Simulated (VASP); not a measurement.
Here is a VASP 6.6.1 calculation.

File INCAR:

```
SYSTEM = SmO2
ALGO     = Normal         ! electronic algorithm
EDIFF    = 1E-6           ! SCF threshold, eV
ENCUT    = 600            ! plane-wave cutoff, eV
GGA      = PE             ! functional
GGA_COMPAT= .FALSE.      
ISIF     = 2              ! what is computed and relaxed
ISMEAR   = 0              ! smearing method
LASPH    = .TRUE.         ! aspherical terms in the spheres
LCHARG   = .TRUE.         ! write CHGCAR
LELF     = .TRUE.         ! ELF
LMAXMIX  = 6              ! l up to which the mixer works
LREAL    = .FALSE.        ! projectors in reciprocal space
LVHAR    = .TRUE.       
LWAVE    = .FALSE.        ! write WAVECAR
NBANDS   = 18             ! bands
NELM     = 200            ! most SCF steps
PREC     = Accurate       ! precision mode
SIGMA    = 0.1            ! smearing width, eV
```

File KPOINTS:

```
k-points
0
G
  12 12 16
  0 0 0
```

The input POSCAR:

```
SmO2
1.0
    3.7314855399      0.0000000000      0.0000000000
   -1.8657427699      3.2315612714      0.0000000000
    0.0000000000      0.0000000000      3.0581104710
Sm O
1 2
Direct
    0.0000000000      0.0000000000      0.0000000000
    0.6666666667      0.3333333333      0.5000000000
    0.3333333333      0.6666666667      0.5000000000
```

Potentials or basis: VASP PAW PBE potentials, release 64 (Sm_3, O), 4f in core.

Command:

```sh
$ cat potpaw_PBE.64/Sm_3/POTCAR potpaw_PBE.64/O/POTCAR > POTCAR
$ mpirun -np 1 vasp_std > vasp.out
```

(1) What does it give for the band gap on the k mesh?

(2) Predict the pressure.

Results:

(1) zero (an odd number of electrons rules out a gap without spin polarisation).

(2) 0.0 GPa.

Caveat: spin-orbit coupling is left out, which moves the levels of the heavy elements; the 4f electrons are frozen in the core, so they carry no moment and show no levels; an odd number of electrons without spin polarisation forces a metal; a magnetic or distorted state may lie lower; the run has no spin polarisation.

Time and hardware: the PBE single point behind this (3 atoms in its input) took 44 s on one MPI rank of Intel Xeon 6975P-C (Granite Rapids). The host was shared with other jobs.
